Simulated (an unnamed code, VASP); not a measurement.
## Two plane-wave programs on MoS

Contents of POSCAR:

```
MoS
1.0
    0.0000000000      2.7339415185      2.7339415185
    2.7339415185      0.0000000000      2.7339415185
    2.7339415185      2.7339415185      0.0000000000
Mo S
1 1
Direct
    0.0000000000      0.0000000000      0.0000000000
    0.5000000000      0.5000000000      0.5000000000
```

Contents of INCAR.step1:

```
PREC     = Accurate       # precision mode
ENCUT    = 600            # plane-wave cutoff, eV
ISMEAR   = 0              # smearing method
SIGMA    = 0.1            # smearing width, eV
LREAL    = False          # projectors in reciprocal space
LASPH    = True           # aspherical terms in the spheres
NELM     = 150            # most SCF steps
LMAXMIX  = 4              # l up to which the mixer works
LDAU     = True           # DFT+U
LDAUTYPE = 2            
LDAUL    = 2 -1           # shell
LDAUU    = 4.38 0         # U, eV
LDAUJ    = 0 0          
GGA      = PE             # functional
ALGO     = Normal         # electronic algorithm
EDIFF    = 1E-4           # SCF threshold, eV
LWAVE    = True           # write WAVECAR
LCHARG   = False          # write CHGCAR
```

File INCAR.step2:

```
PREC     = Accurate       # precision mode
ENCUT    = 600            # plane-wave cutoff, eV
EDIFF    = 1E-6           # SCF threshold, eV
ISMEAR   = 0              # smearing method
SIGMA    = 0.1            # smearing width, eV
LREAL    = False          # projectors in reciprocal space
LASPH    = True           # aspherical terms in the spheres
NELM     = 150            # most SCF steps
ALGO     = Normal         # electronic algorithm
ISIF     = 3              # what is computed and relaxed
LWAVE    = False          # write WAVECAR
LCHARG   = False          # write CHGCAR
LMAXMIX  = 4              # l up to which the mixer works
LDAU     = True           # DFT+U
LDAUTYPE = 2            
LDAUL    = 2 -1           # shell
LDAUU    = 4.38 0         # U, eV
LDAUJ    = 0 0          
LDAUPRINT= 1            
METAGGA  = R2SCAN         # meta-GGA
LMIXTAU  = True         
IBRION   = 2              # ionic algorithm
NSW      = 80             # ionic steps
EDIFFG   = -0.01          # ionic threshold
ISTART   = 1
```

The input KPOINTS:

```
regular mesh
0
Gamma
  14 14 14
```

Input for the unnamed code:

```yaml
crystal:
  lattice:
    - [0.0, 2.7339415185, 2.7339415185]
    - [2.7339415185, 0.0, 2.7339415185]
    - [2.7339415185, 2.7339415185, 0.0]
  atoms:
    - { symbol: Mo, position: [0.0, 0.0, 0.0] }
    - { symbol: S, position: [0.5, 0.5, 0.5] }
basis:
  ecutwfc: 500
kpoints:
  mp_grid: { grid: [14, 14, 14] }
hamiltonian:
  xc: r2scan
  hubbard: { sites: [{ species: Mo, l: d, u_eff: 4.38 }] }
scf:
  occupations: { method: gaussian, width: 0.1 }
output:
  forces: true
  stress: true
  eigenvalues: true
relax:
  adjacent_minimum: "off"
  f_tol: 0.01
  max_steps: 60
  cell: { stress_tol: 0.05 }
```

Alike in both runs: task relaxation of cell and atoms; functional r2SCAN; k mesh 14 × 14 × 14; occupations gaussian, width 0.1 eV; no spin polarisation; Hubbard terms Mo d U = 4.38 eV.

|  | VASP | unnamed code |
| --- | --- | --- |
| version | VASP 6.6.1 | unnamed code |
| potentials or method | VASP PAW PBE potentials, release 64 (Mo_sv, S) | scalar-relativistic, plane waves, PAW |
| plane-wave cutoff (eV) | 600 | 500 |
| valence electrons in the cell | 20 | 20 |

|  | VASP | unnamed code | unnamed code less VASP |
| --- | --- | --- | --- |
| gap on the k mesh at the Fermi level, each at its own relaxed structure (eV) | none | none | - |
| relaxed volume (Å³/atom) | 16.05 | 16.08 | +0.028 |
| relaxed length of the cell vector where the two differ most in proportion (Å) | 3.567 | 3.570 | +0.0021 |

VASP's potentials were made for PBE, not for r2SCAN. The programs project onto different local orbitals, so the same U acts differently, and such runs can settle in different states. A gap of «none» marks a metal or a gap that the smearing closes. The unnamed code's warnings: filled band counts differ across k points.

Noted on VASP's run: the volume moved by over 15 %.

Cost of the runs:

|  | unnamed code | VASP |
| --- | --- | --- |
| wall time | 127 s | not given |
| run on | 1 thread | 1 core |
| processor | Intel Xeon at 2.5 GHz (Skylake/Cascade Lake) | Intel Xeon 8259CL |
| launch command | `dft run input.yaml --threads 1 --pin off --max-ram 2560MiB --backend cpu --events-out ev --progress --plain --runs-dir out` | `mpirun -np 1 vasp_std > vasp.out` |

Each time is that of a single run on a host shared with other jobs, which can slow it. The unnamed code's time covers its whole relaxation, of 6 steps. The unnamed code was a development build.
